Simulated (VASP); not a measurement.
The system is CoO (zincblende type).

```xyz
2
Lattice="0.0000 2.2496 2.2496 2.2496 0.0000 2.2496 2.2496 2.2496 0.0000" Properties=species:S:1:pos:R:3 pbc="T T T"
Co    0.0000    0.0000    0.0000
O     1.1248    1.1248    1.1248
```

Base run:

| Quantity | Value |
| --- | --- |
| Program | VASP 6.6.1 |
| Functional | PBE |
| Potentials or basis | VASP PAW PBE potentials, release 64 (Co, O) |
| Cutoff | 520 eV |
| k mesh | 13 × 13 × 13 |
| Occupations | fermi-dirac, width 0.05 eV |
| Spin | no spin polarisation |

Its results: pressure -13.8 GPa.

Task: The run is repeated on the same cell with these changes: spin from no spin polarisation to non-collinear spin, typed start, spin-orbit coupling; further incar settings from ALGO = Normal; EDIFF = 1e-06; NBANDS = 14 to ALGO = Normal; EDIFF = 1e-07; NBANDS = 27. What comes out?

Result: Pressure -0.1 GPa; net moment 2.73 μB per cell.

Caveats: the cell stands under tension (at least some runs); an odd number of electrons without spin polarisation forces a metal (at least some runs); a magnetic or distorted state may lie lower (at least some runs); a cell with one magnetic atom can't hold antiferromagnetic order, which such compounds often take (at least some runs).

Wall times with 2 atoms in the input: PBE single point, 8.2 s; PBE single point with spin-orbit coupling, 6.3 min. They ran on one MPI rank of Intel Xeon 6975P-C (Granite Rapids). Launch command of the longer: `mpirun -np 1 vasp_ncl > vasp.out`. Each time covers all that its run computed. The hosts were shared, so the times are rough.
